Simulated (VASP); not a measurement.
Runs of VASP 6.6.1 on Zn. The structure is that of space group P6_3/mmc (No. 194), or close to it. The cells are those of the table. 

```tsv
cell	gap on the mesh (eV)	pressure (GPa)
a = 2.634, b = 2.634, c = 4.899 Å, angles 90.0, 90.0, 120.0°, 2 atoms	none	2.8
a = 2.705, b = 2.705, c = 5.031 Å, angles 90.0, 90.0, 120.0°, 2 atoms	none	-2.9
a = 2.615, b = 2.615, c = 4.865 Å, angles 90.0, 90.0, 120.0°, 2 atoms	none	(a)
a = 2.722, b = 2.722, c = 5.063 Å, angles 90.0, 90.0, 120.0°, 2 atoms	none	-4.0
a = 2.688, b = 2.688, c = 4.999 Å, angles 90.0, 90.0, 120.0°, 2 atoms	none	(b)
```

Alike in all rows: task single point; level PBE; potentials or basis VASP PAW PBE potentials, release 64 (Zn); no spin polarisation; k mesh 14 × 14 × 7; cutoff (eV) 500; smearing fermi-dirac 0.1 eV.

Estimate the missing entries.

(a) 4.7; (b) -1.8.

Caveats: the cell stands under pressure (at least some runs); the cell stands under tension (at least some runs).

A gap of «none» marks levels without a gap at the run's occupations.

Run times: 5 timed runs behind this (PBE single point; inputs of 2 atoms) took 28 to 56 s of wall time each (median 44 s), on one MPI rank of Intel Xeon (Emerald Rapids) or Intel Xeon 8481C. Launch command: `mpirun -np 1 vasp_std > vasp.out`. The hosts were shared with other jobs, which can slow a run.
